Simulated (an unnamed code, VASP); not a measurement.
**Two plane-wave programs on Na4ZnGaP3O12**

```
CELL_PARAMETERS angstrom
4.49376 2.59447 7.18231
-4.49376 2.59447 7.18231
0.00000 -5.18894 7.18231
ATOMIC_POSITIONS crystal
Na 0.88553 0.61794 0.23835
Na 0.61794 0.23835 0.88553
Na 0.23835 0.88553 0.61794
Na 0.38553 0.73835 0.11794
Na 0.73835 0.11794 0.38553
Na 0.11794 0.38553 0.73835
Na 0.49689 0.49689 0.49689
Na 0.99689 0.99689 0.99689
Zn 0.34662 0.34662 0.34662
Zn 0.84662 0.84662 0.84662
Ga 0.65037 0.65037 0.65037
Ga 0.15037 0.15037 0.15037
P 0.54447 0.95077 0.25865
P 0.95077 0.25865 0.54447
P 0.25865 0.54447 0.95077
P 0.04447 0.75865 0.45077
P 0.75865 0.45077 0.04447
P 0.45077 0.04447 0.75865
O 0.52417 0.11407 0.29347
O 0.11407 0.29347 0.52417
O 0.29347 0.52417 0.11407
O 0.02417 0.79347 0.61407
O 0.79347 0.61407 0.02417
O 0.61407 0.02417 0.79347
O 0.48216 0.87092 0.72569
O 0.87092 0.72569 0.48216
O 0.72569 0.48216 0.87092
O 0.98216 0.22569 0.37092
O 0.22569 0.37092 0.98216
O 0.37092 0.98216 0.22569
O 0.42134 0.22207 0.59638
O 0.22207 0.59638 0.42134
O 0.59638 0.42134 0.22207
O 0.92134 0.09638 0.72207
O 0.09638 0.72207 0.92134
O 0.72207 0.92134 0.09638
O 0.55822 0.77210 0.42982
O 0.77210 0.42982 0.55822
O 0.42982 0.55822 0.77210
O 0.05822 0.92982 0.27210
O 0.92982 0.27210 0.05822
O 0.27210 0.05822 0.92982
```

Alike in both runs: task electric field gradients; functional r2SCAN; k mesh 3 × 3 × 3; occupations fermi-dirac, width 0.02 eV; no spin polarisation.

```csv
,VASP,unnamed code
version,VASP 6.6.1,unnamed code
potentials or method,"VASP PAW PBE potentials, release 64 (Na_pv, Zn, Ga_d, P, O)","plane-wave PAW, scalar-relativistic"
plane-wave cutoff (eV),520,500
valence electrons in the cell,280,296
```

```csv
,VASP,unnamed code,unnamed code less VASP
gap on the k mesh at the Fermi level (eV),4.10,4.11,+0.017
pressure (GPa),-6.3,-5.7,+0.57
"traceless stress, the component that is largest in VASP (GPa)",0.26,0.35,+0.094
rms of the force components (eV/Å),0.226,0.176,-0.0504
size of Vzz on the site where it differs most (V/Å²),19.0,16.8,-2.25
```

VASP's potentials were made for PBE, not for r2SCAN. Atom by atom the forces differ by 0.059 eV/Å (rms over components). VASP's potentials hold 280 valence electrons a cell and the unnamed code's 296, so a difference there can come from the potentials and not from the codes.

Time and hardware:

- unnamed code: 233 s of wall time on 1 thread of an Arm Neoverse V2, started by `dft run input.yaml --threads 1 --pin off --max-ram 2560MiB --backend cpu --events-out ev --progress --plain --runs-dir out`.

Each time is that of a single run on a host shared with other jobs, which can slow it. A time includes anything else that the run computed. The unnamed code was a development build. These times show the scale of the cost.
